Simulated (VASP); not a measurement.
A run of VASP 6.6.1:

The input INCAR:

```
ALGO     = Normal         # electronic algorithm
EDIFF    = 1E-6           # SCF threshold, eV
ENCUT    = 520            # plane-wave cutoff, eV
GGA      = PE             # functional
GGA_COMPAT= False        
ISIF     = 2              # what is computed and relaxed
ISMEAR   = 0              # smearing method
LASPH    = True           # aspherical terms in the spheres
LCHARG   = True           # write CHGCAR
LELF     = True           # ELF
LREAL    = False          # projectors in reciprocal space
LVHAR    = True         
LWAVE    = False          # write WAVECAR
NBANDS   = 30             # bands
NELM     = 120            # most SCF steps
PREC     = Accurate       # precision mode
SIGMA    = 0.1            # smearing width, eV
```

The input KPOINTS:

```
k-points
0
Gamma
  3 3 3
```

The input POSCAR:

```
N
1.0
    5.7430630300      0.0426845600      0.0296895400
    0.0426845600      5.5432556700     -0.0636518800
    0.0296895400     -0.0636518800      5.7272734800
N
8
Direct
    0.0195371715      0.0918086654      0.0371841410
    0.4643726017      0.9414421429      0.5622463402
    0.5817769774      0.4107253324      0.9186912005
    0.9232864547      0.5839193713      0.4579509997
    0.9290835807      0.9201230381      1.0159601279
    0.5902348802      0.0604483243      0.4542903105
    0.4585127209      0.5391244454     -0.0111064623
    0.0442267796      0.4473786794      0.5207104972
```

Potentials or basis: VASP PAW PBE potentials, release 64 (N).

Run with:

```console
$ cat potpaw_PBE.64/N/POTCAR > POTCAR
$ mpirun -np 1 vasp_std > vasp.out
```

Hardware: 1 thread of Intel Xeon 8481C, with other jobs on the host.

Problem. Estimate the wall time of this run.

Solution. Run time: 120 s on 1 thread of Intel Xeon 8481C (shared host), peak memory 0.29 GiB. Counts: scf iterations 14, k points 14.
